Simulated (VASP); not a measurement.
Write the native input for VASP 6.6.1 that does the following.

```
Task                   : relaxation of shape and atoms at fixed volume
Functional             : PBEsol
Potentials or basis    : VASP PAW PBE potentials, release 64 (Ac, Te)
Cutoff                 : 600 eV
k mesh                 : 8 × 8 × 8
Occupations            : gaussian, width 0.05 eV
Spin                   : no spin polarisation
Dipole correction      : no
Further INCAR settings : ALGO = Normal; EDIFF = 1e-06; IBRION = 2; EDIFFG = -0.01; NSW = 60; ISIF = 4
```

The structure of AcTe lies in POSCAR:

```
AcTe
1.0
    2.3032226506      1.3297662174      3.7564516110
   -2.3032226506      1.3297662174      3.7564516110
    0.0000000000     -2.6595324347      3.7564516110
Ac Te
1 1
Direct
    0.5000000000      0.5000000000      0.5000000000
    0.0000000000      0.0000000000      0.0000000000
```

The input as run:

INCAR

```
SYSTEM = AcTe
ALGO = Normal
EDIFF = 1E-6
EDIFFG = -0.01
ENCUT = 600
GGA = PS
IBRION = 2
ISIF = 4
ISMEAR = 0
LASPH = .TRUE.
LCHARG = .FALSE.
LREAL = .FALSE.
LWAVE = .FALSE.
NELM = 100
NSW = 60
PREC = Accurate
SIGMA = 0.05
```

KPOINTS

```
k-points
0
G
  8 8 8
  0 0 0
```

Potentials or basis: VASP PAW PBE potentials, release 64 (Ac, Te).

The run is started by

```console
$ cat potpaw_PBE.64/Ac/POTCAR potpaw_PBE.64/Te/POTCAR > POTCAR
$ mpirun -np 1 vasp_std > vasp.out
```

It gave:

```
Pressure after relaxing : 2.7 GPa
Band gap on the k mesh  : zero (an odd number of electrons rules out a gap without spin polarisation)
```

Caveat: the PAW data sets were made with another functional, which shifts forces and pressure a little; spin-orbit coupling is left out, which moves the levels of the heavy elements; an odd number of electrons without spin polarisation forces a metal; a magnetic or distorted state may lie lower.

Wall time 35 s on 1 thread of Intel(R) Xeon(R) 6975P-C (Granite Rapids), on a shared host, peak memory 0.31 GiB.
